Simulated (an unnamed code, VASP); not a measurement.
**Al3GaN4: VASP beside the unnamed code**

```
Al Ga N
1.0
    -5.04341    0.00000   -0.00011
     0.00000   -3.13007    0.00000
    -3.03252    0.00000   10.83591
Al Ga N
6 2 8
Direct
  0.07475 0.50000 0.70836
  0.37475 0.50000 0.20836
  0.97382 0.50000 0.04210
  0.67382 0.50000 0.54210
  0.52458 0.00000 0.79055
  0.82458 0.00000 0.29055
  0.92590 0.00000 0.95780
  0.22590 0.00000 0.45780
  0.31411 0.00000 0.95786
  0.61411 0.00000 0.45786
  0.45258 0.50000 0.70828
  0.75258 0.50000 0.20828
  0.34800 0.50000 0.04480
  0.04800 0.50000 0.54480
  0.90410 0.00000 0.78785
  0.20410 0.00000 0.28785
```

Alike in both runs: task single point; functional PBEsol; k mesh 5 × 7 × 2; occupations gaussian, width 0.05 eV; no spin polarisation.

|  | VASP | unnamed code |
| --- | --- | --- |
| version | VASP 6.6.1 | unnamed code |
| potentials or method | VASP PAW PBE potentials, release 64 (Al, Ga_d, N) | scalar-relativistic, plane waves, PAW |
| plane-wave cutoff (eV) | 520 | 420 |
| valence electrons in the cell | 84 | 84 |

|  | VASP | unnamed code | unnamed code less VASP |
| --- | --- | --- | --- |
| gap on the k mesh at the Fermi level (eV) | 0.98 | 0.98 | -0.001 |
| least direct gap on the mesh (eV) | 1.14 | 1.13 | -0.005 |
| pressure (GPa) | 14.4 | 14.2 | -0.18 |
| traceless stress, the component that is largest in VASP (GPa) | 11.12 | 10.88 | -0.236 |
| rms of the force components (eV/Å) | 2.787 | 2.750 | -0.0374 |

VASP's potentials were made for PBE, not for PBEsol. Atom by atom the forces differ by 0.039 eV/Å (rms over components).

How long it took:

- unnamed code: 6.5 s of wall time on 2 threads of an Intel Xeon 6975P-C (Granite Rapids), started by `dft run input.yaml --threads 2 --pin off --max-ram 5120MiB --backend cpu --events-out ev --progress --plain --runs-dir out`.

Each time is that of a single run on a shared host, so it is rough. A time includes anything else that the run computed. The unnamed code was a development build.
